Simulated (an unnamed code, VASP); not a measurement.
# TlI2: VASP beside the unnamed code

```xyz
3
Lattice="0.0000 4.0728 4.0728 4.0728 0.0000 4.0728 4.0728 4.0728 0.0000" Properties=species:S:1:pos:R:3 pbc="T T T"
Tl    0.0000    0.0000    0.0000
I     2.0364    2.0364    2.0364
I     6.1092    6.1092    6.1092
```

Alike in both runs: functional PBE; k mesh 10 × 10 × 10; occupations gaussian, width 0.1 eV; no spin polarisation.

The unnamed code relaxed the structure, and its values are those at the end. VASP's run is a single point on that final structure, the one shown.

|  | VASP | unnamed code |
| --- | --- | --- |
| version | VASP 6.6.1 | unnamed code |
| potentials or method | VASP PAW PBE potentials, release 64 (Tl_d, I) | scalar-relativistic, plane waves, PAW |
| plane-wave cutoff (eV) | 520 | 420 |
| valence electrons in the cell | 27 | 47 |

|  | VASP | unnamed code | unnamed code less VASP |
| --- | --- | --- | --- |
| gap on the k mesh at the Fermi level (eV) | none | none | - |
| pressure (GPa) | 0.0 | 0.0 | +0.01 |

A gap of «none» marks a metal or a gap that the smearing closes. VASP's potentials hold 27 valence electrons a cell and the unnamed code's 47, so a difference there can come from the potentials and not from the codes.

Neither program's run includes spin-orbit coupling.

Run times:

- unnamed code: 43 s of wall time on 1 thread of an Arm Neoverse V1, started by `dft run input.yaml --threads 1 --pin off --max-ram 2560MiB --backend cpu --events-out ev --progress --plain --runs-dir out`.

Each run was timed once on a host shared with other jobs, which can slow it. The unnamed code's time covers its whole relaxation, of 4 steps. The unnamed code was a development build. These times show the scale of the cost.
